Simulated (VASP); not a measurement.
**Mg2CdS3: single point with PBE**

The system is Mg2CdS3.

```xyz
6
Lattice="7.5195 0.0000 0.0000 -3.7598 6.5121 0.0000 0.0000 0.0000 2.7323" Properties=species:S:1:pos:R:3 pbc="T T T"
Mg    0.0000    4.3414    0.0000
Mg    3.7598    2.1707    0.0000
Cd    0.0000    0.0000    0.0000
S     3.7598    0.0000    1.3662
S     1.8799    3.2560    1.3662
S    -1.8799    3.2560    1.3662
```

The cell was generated, and may not be a known phase.

```
Program             : VASP 6.6.1
Task                : single point
Functional          : PBE
Potentials or basis : VASP PAW PBE potentials, release 64 (Mg, Cd, S)
Cutoff              : 600 eV
k mesh              : 3 × 3 × 3
Occupations         : gaussian, width 0.15 eV
Spin                : no spin polarisation
```

The pressure is 0.0 GPa. The band gap on the k mesh is zero (bands 17 and 18 overlap by 1.78 eV).

Levels at points of the mesh, in eV from the Fermi level:
```
           k point  band 14  band 15  band 16  band 17  band 18  band 19  band 20  band 21
(0.00, 0.00, 0.00)    -2.98    -2.73    -0.45     0.95     1.17     1.17     2.91     2.91
```

Run time: 30 s on 1 thread of Intel Xeon 8481C (shared host), peak memory 0.28 GiB.

Caveat: the k points lie up to 0.77 Å⁻¹ apart, too coarse for converged energies and pressures of a metal.
